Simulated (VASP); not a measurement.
# InAs (F-43m) in VASP: further runs, part 2 of 2

VASP 6.6.1. The steps go on from the part before.

### Step 3. Single point, r2SCAN

Contents of POSCAR:

```
InAs
1.0
    0.0000000000      3.0240000000      3.0240000000
    3.0240000000      0.0000000000      3.0240000000
    3.0240000000      3.0240000000      0.0000000000
In As
1 1
Direct
    0.0000000000      0.0000000000      0.0000000000
    0.7500000000      0.7500000000      0.7500000000
```

Contents of INCAR.step1:

```
  PREC = Accurate
  ENCUT = 550
  ISMEAR = -1
  SIGMA = 0.08
  LREAL = False
  LASPH = True
  NELM = 120
  NBANDS = 16
  GGA = PE
  ALGO = Normal
  EDIFF = 1E-5
  LWAVE = True
  LCHARG = False
  GGA_COMPAT = False
```

Contents of INCAR.step2:

```
  PREC = Accurate
  ENCUT = 550
  EDIFF = 1E-6
  ISMEAR = -1
  SIGMA = 0.08
  LREAL = False
  LASPH = True
  NELM = 120
  ALGO = Normal
  ISIF = 2
  LWAVE = False
  LCHARG = True
  METAGGA = R2SCAN
  LMIXTAU = True
  LELF = True
  LVHAR = True
  NBANDS = 16
  ISTART = 1
  GGA_COMPAT = False
```

Contents of KPOINTS:

```
Automatic mesh
0
Gamma
  10 10 10
```

Potentials or basis: VASP PAW PBE potentials, release 64 (In_d, As).

On the command line:

```sh
> cat potpaw_PBE.64/In_d/POTCAR potpaw_PBE.64/As/POTCAR > POTCAR
> cp INCAR.step1 INCAR
> mpirun -np 1 vasp_std > vasp.out
> cp INCAR.step2 INCAR
> mpirun -np 1 vasp_std > vasp.out
```

OUTCAR:

```text
PREC = Accurate
   ENCUT = 550
   EDIFF = 1E-6
   ISMEAR = -1
   LREAL = False
   LASPH = True
   NELM = 120
   ISIF = 2
   METAGGA = R2SCAN
   ISTART = 1

 ion  position               nearest neighbor table
   1  0.000  0.000  0.000-   2 2.62   2 2.62   2 2.62   2 2.62
   2  0.750  0.750  0.750-   1 2.62   1 2.62   1 2.62   1 2.62

  LATTYP: Found a face centered cubic cell.
 ALAT       =     6.0480000000

  Lattice vectors:

 A1 = (   0.0000000000,   3.0240000000,   3.0240000000)
 A2 = (   3.0240000000,   0.0000000000,   3.0240000000)
 A3 = (   3.0240000000,   3.0240000000,   0.0000000000)

Analysis of symmetry for initial positions (statically):
=====================================================================
 Subroutine PRICEL returns:
 Original cell was already a primitive cell.

 Routine SETGRP: Setting up the symmetry group for a
 face centered cubic supercell.

 Subroutine GETGRP returns: Found 24 space group operations
 (whereof 24 operations were pure point group operations)
 out of a pool of 48 trial point group operations.

The static configuration has the point symmetry T_d .

Analysis of symmetry for dynamics (positions and initial velocities):
=====================================================================
 Subroutine PRICEL returns:
 Original cell was already a primitive cell.

 Routine SETGRP: Setting up the symmetry group for a
 face centered cubic supercell.

 Subroutine GETGRP returns: Found 24 space group operations
 (whereof 24 operations were pure point group operations)
 out of a pool of 48 trial point group operations.

The dynamic configuration has the point symmetry T_d .

 Subroutine INISYM returns: Found 24 space group operations
 (whereof 24 operations are pure point group operations),
 and found     1 'primitive' translations

----------------------------------------------------------------------------------------

                                     Primitive cell

  volume of cell :      55.3064

  direct lattice vectors                    reciprocal lattice vectors
     0.000000000  3.024000000  3.024000000    -0.165343915  0.165343915  0.165343915
     3.024000000  0.000000000  3.024000000     0.165343915 -0.165343915  0.165343915
     3.024000000  3.024000000  0.000000000     0.165343915  0.165343915 -0.165343915

  length of vectors
     4.276581813  4.276581813  4.276581813     0.286384062  0.286384062  0.286384062

  position of ions in fractional coordinates (direct lattice)
     0.000000000  0.000000000  0.000000000
     0.750000000  0.750000000  0.750000000

  ion indices of the primitive-cell ions
   primitive index   ion index
                 1           1
                 2           2

----------------------------------------------------------------------------------------

 KPOINTS: Automatic mesh

Automatic generation of k-mesh.
 Grid dimensions read from file:
 generate k-points for:   10   10   10

 Generating k-lattice:

  Cartesian coordinates                     Fractional coordinates (reciprocal lattice)
    -0.016534392  0.016534392  0.016534392     0.100000000  0.000000000  0.000000000
     0.016534392 -0.016534392  0.016534392     0.000000000  0.100000000  0.000000000
     0.016534392  0.016534392 -0.016534392     0.000000000  0.000000000  0.100000000

  Length of vectors
     0.028638406  0.028638406  0.028638406

  Shift w.r.t. Gamma in fractional coordinates (k-lattice)
     0.000000000  0.000000000  0.000000000

 Subroutine IBZKPT returns following result:
 ===========================================

 Found     47 irreducible k-points:

 Following reciprocal coordinates:
            Coordinates               Weight
  0.000000  0.000000  0.000000      1.000000
  0.100000  0.000000  0.000000      8.000000
  0.200000  0.000000  0.000000      8.000000
  0.300000  0.000000  0.000000      8.000000
  0.400000  0.000000  0.000000      8.000000
  0.500000  0.000000  0.000000      4.000000
[... 16 lines left out ...]
  0.300000  0.300000  0.000000      6.000000
  0.400000  0.300000  0.000000     24.000000
 [... further k-points ...]
   k-points           NKPTS =     47   k-points in BZ     NKDIM =     47   number of bands    NBANDS=     16
   number of dos      NEDOS =    301   number of ions     NIONS =      2
   total plane-waves  NPLWV =  46656
   dimension x,y,z NGX =    36 NGY =   36 NGZ =   36
   dimension x,y,z NGXF=    72 NGYF=   72 NGZF=   72
   ions per type =               1   1
   NGX,Y,Z   is equivalent  to a cutoff of  13.99, 13.99, 13.99 a.u.
   NGXF,Y,Z  is equivalent  to a cutoff of  27.99, 27.99, 27.99 a.u.
 SYSTEM =  unknown system
   PREC   = accura    normal or accurate (medium, high low for compatibility)
   ISTART =      1    job   : 0-new  1-cont  2-samecut
   ICHARG =      0    charge: 1-file 2-atom 10-const
   ISPIN  =      1    spin polarized calculation?
   LNONCOLLINEAR =      F non collinear calculations
   LSORBIT =      F    spin-orbit coupling
   LASPH  =      T    aspherical Exc in radial PAW
   ENCUT  =  550.0 eV  40.42 Ry    6.36 a.u.   8.18  8.18  8.18*2*pi/ulx,y,z
   NELM   =    120;   NELMIN=  2; NELMDL=  0     # of ELM steps
   EDIFF  = 0.1E-05   stopping-criterion for ELM
   LREAL  =      F    real-space projection
   EDIFFG = 0.1E-04   stopping-criterion for IOM
   NSW    =      0    number of steps for IOM
   IBRION =     -1    ionic relax: 0-MD 1-quasi-New 2-CG
   NFREE  =      0    steps in history (QN), initial steepest desc. (CG)
   ISIF   =      2    stress and relaxation
   ISYM   =      2    0-nonsym 1-usesym 2-fastsym
   POTIM  = 0.5000    time-step for ionic-motion
   TEBEG  =    0.0;   TEEND  =   0.0 temperature during run
   PSTRESS=    0.0 pullay stress
   NELECT =      18.0000    total number of electrons
   NUPDOWN=      -1.0000    fix difference up-down
   EMIN   =  10.00;   EMAX   =-10.00  energy-range for DOS
   EFERMI =   0.00;   METHOD = LEGACY
   ISMEAR =    -1;   SIGMA  =   0.08  broadening in eV -4-tet -1-fermi 0-gaus
   EFERMI_NEDOS =   21; number of points for ismear=-14 and -15
   IALGO  =     38    algorithm
   IMIX   =      4    mixing-type and parameters
     AMIX     =   0.40;   BMIX     =  1.00
     AMIX_MAG =   1.60;   BMIX_MAG =  1.00
  volume/ion in A,a.u.               =      27.65       186.61
  Fermi-wavevector in a.u.,A,eV,Ry     =   1.126092  2.128005 17.253320  1.268083
  Thomas-Fermi vector in A             =   2.262772
   LORBIT       =      0    0 simple, 1 ext, 2 COOP (PROOUT), +10 PAW based schemes
   METAGGA = R2SCAN    functional components
   LHFCALC =     F    Hartree Fock is set to
   AEXX    =    0.0000 exact exchange contribution
   IVDW    =     0    specifies the selected vdW correction
   LEPSILON=     F    determine dielectric tensor
   LRPA    =     F    only Hartree local field effects (RPA)
 non-spin polarized calculation
  energy-cutoff  :      550.00
  volume of cell :       55.31
 maximum number of plane-waves:      1639
 NGX is ok and might be reduce to    36

 number of electron      18.0000004 magnetization

 Free energy of the ion-electron system (eV)
  ---------------------------------------------------
  ext. energy  EPLUGINS =         0.00000000
  ---------------------------------------------------
  free energy    TOTEN  =       -38.05198336 eV

  energy without entropy =      -38.05150156  energy(sigma->0) =      -38.05174246

 E-fermi :   4.4984     XC(G=0):  -9.6552

 val. band max:        4.2674643146   @ k =   0.0000   0.0000   0.0000
 cond. band min:       4.5147781909   @ k =   0.0000   0.0000   0.0000
 fundamental gap:      0.2473138763
 Fermi energy:         4.4983909508

 k-point     1 :       0.0000    0.0000    0.0000
  band No.  band energies     occupation
      1     -10.5796      2.00000
      2     -10.5796      2.00000
      3     -10.5796      2.00000
      4     -10.4318      2.00000
      5     -10.4318      2.00000
      6      -8.0298      2.00000
[... 8 lines left out ...]
     15      14.4423      0.00000
     16      14.4423      0.00000
[... 419 lines left out ...]
 k-point    24 :       0.4000    0.3000    0.0000
  band No.  band energies     occupation
      1     -10.7422      2.00000
      2     -10.5143      2.00000
      3     -10.5120      2.00000
      4     -10.4597      2.00000
      5     -10.4134      2.00000
      6      -6.4983      2.00000
[... 8 lines left out ...]
     15      15.9259      0.00000
     16      17.0166      0.00000

 [... further k-points ...]

------------------------ aborting loop because EDIFF is reached ----------------------------------------

  FORCE on cell =-STRESS in cart. coord.  units (eV):
  Direction    XX          YY          ZZ          XY          YZ          ZX
  --------------------------------------------------------------------------------------
  -------------------------------------------------------------------------------------
  Total        0.6468147      0.6468147      0.6468147      0.0000000     -0.0000000      0.0000000
  in kB       18.7376504     18.7376504     18.7376504      0.0000000     -0.0000000      0.0000000
  external PRESSURE =      18.7376504 kB  Pullay stress =       0.0000000 kB

 VOLUME and BASIS-vectors are now :
 -----------------------------------------------------------------------------
  energy-cutoff  :      550.00
  volume of cell :       55.31
      direct lattice vectors                 reciprocal lattice vectors
     0.000000000  3.024000000  3.024000000    -0.165343915  0.165343915  0.165343915
     3.024000000  0.000000000  3.024000000     0.165343915 -0.165343915  0.165343915
     3.024000000  3.024000000  0.000000000     0.165343915  0.165343915 -0.165343915

 POSITION                                       TOTAL-FORCE (eV/Angst)
 -----------------------------------------------------------------------------------
      0.00000      0.00000      0.00000         0.000000      0.000000     -0.000000
      4.53600      4.53600      4.53600        -0.000000     -0.000000      0.000000
 -----------------------------------------------------------------------------------
    total drift:                               -0.000000     -0.000000     -0.000000

  FREE ENERGIE OF THE ION-ELECTRON SYSTEM (eV)
  ---------------------------------------------------
  free  energy   TOTEN  =       -38.0519833605 eV

  energy  without entropy=      -38.0515015637  energy(sigma->0) =      -38.05174246
```

Wall time 2.3 min (1 thread of Intel Xeon Platinum 8488C (Sapphire Rapids), shared host); peak memory 0.24 GiB.

What came out:

```
Free energy            : -38.0520 eV
Pressure               : 1.9 GPa
Band gap on the k mesh : 0.25 eV
```

Levels at points of the mesh, in eV from the valence-band top:
```
           k point  band 7  band 8  band 9  band 10  band 11  band 12
(0.00, 0.00, 0.00)    0.00    0.00    0.00     0.25     4.27     4.27
(0.50, 0.00, 0.00)   -5.88   -1.02   -1.02     1.32     5.05     5.05
(0.50, 0.50, 0.00)   -5.93   -2.39   -2.39     1.83     2.36     9.84
```

Caveat: semilocal functionals underestimate gaps, and a narrow one can read as zero; the PAW data sets were made with another functional, which shifts forces and pressure a little; spin-orbit coupling is left out, which moves the levels of the heavy elements.

### Step 4. Single point, r2SCAN (28.76 Å³/atom)

This run uses another cell than the first one, of 28.76 Å³/atom.

Contents of POSCAR:

```
InAs
1.0
    0.0000000000      3.0637940372      3.0637940372
    3.0637940372      0.0000000000      3.0637940372
    3.0637940372      3.0637940372      0.0000000000
In As
1 1
Direct
    0.0000000000      0.0000000000      0.0000000000
    0.7500000000      0.7500000000      0.7500000000
```

Contents of INCAR.step1:

```
PREC = Accurate
ENCUT = 550
ISMEAR = -1
SIGMA = 0.08
LREAL = F
LASPH = T
NELM = 120
NBANDS = 16
GGA = PE
ALGO = Normal
EDIFF = 1E-5
LWAVE = T
LCHARG = F
GGA_COMPAT = F
```

Contents of INCAR.step2:

```
PREC = Accurate
ENCUT = 550
EDIFF = 1E-6
ISMEAR = -1
SIGMA = 0.08
LREAL = F
LASPH = T
NELM = 120
ALGO = Normal
ISIF = 2
LWAVE = F
LCHARG = F
METAGGA = R2SCAN
LMIXTAU = T
NBANDS = 16
ISTART = 1
GGA_COMPAT = F
```

Contents of KPOINTS:

```
regular mesh
0
Gamma
  10 10 10
```

On the command line:

```sh
> cat potpaw_PBE.64/In_d/POTCAR potpaw_PBE.64/As/POTCAR > POTCAR
> cp INCAR.step1 INCAR
> mpirun -np 1 vasp_std > vasp.out
> cp INCAR.step2 INCAR
> mpirun -np 1 vasp_std > vasp.out
```

Wall time 2 min (1 thread of Intel Xeon Platinum 8488C (Sapphire Rapids), shared host); peak memory 0.24 GiB.

The run converged. Its results:

| Property | Result |
| --- | --- |
| Free energy | -38.0614 eV |
| Pressure | -0.5 GPa |
| Band gap on the k mesh | 0.03 eV |

Levels at points of the mesh, in eV from the valence-band top:
| k point | band 6 | band 7 | band 8 | band 9 | band 10 | band 11 | band 12 | band 13 |
| --- | --- | --- | --- | --- | --- | --- | --- | --- |
| (0.00, 0.00, 0.00) | -12.04 | 0.00 | 0.00 | 0.00 | 0.03 | 4.25 | 4.25 | 4.25 |
| (0.50, 0.00, 0.00) | -10.62 | -5.68 | -0.96 | -0.96 | 1.22 | 5.02 | 5.02 | 7.23 |
| (0.50, 0.50, 0.00) | -10.10 | -5.76 | -2.26 | -2.26 | 1.89 | 2.34 | 9.56 | 9.66 |

Caveat: the smearing spreads over this small gap; semilocal functionals underestimate gaps, and a narrow one can read as zero; the PAW data sets were made with another functional, which shifts forces and pressure a little; spin-orbit coupling is left out, which moves the levels of the heavy elements.

### Step 5. The runs side by side

| level | cell | cutoff (eV) | gap on the mesh (eV) | pressure (GPa) |
| --- | --- | --- | --- | --- |
| PBEsol | a = 4.277 Å, angles 60.0°, 2 atoms | 500 | none | 1.2 |
| r2SCAN | a = 4.277 Å, angles 60.0°, 2 atoms | 550 | 0.25 | 1.9 |
| r2SCAN | a = 4.333 Å, angles 60.0°, 2 atoms | 550 | 0.03 | -0.5 |

Alike in all rows: task single point; potentials or basis VASP PAW PBE potentials, release 64 (In_d, As); no spin polarisation; k mesh 10 × 10 × 10; smearing fermi-dirac 0.08 eV.

Caveats: semilocal functionals underestimate gaps, and a narrow one can read as zero; the PAW data sets were made with another functional, which shifts forces and pressure a little; spin-orbit coupling is left out, which moves the levels of the heavy elements; the smearing spreads over this small gap (at least some runs).

Total energies depend on the potentials used, so only differences within one code and one set of settings carry meaning.

The gap in the log of VASP goes by the Fermi energy; the results here count the filled bands.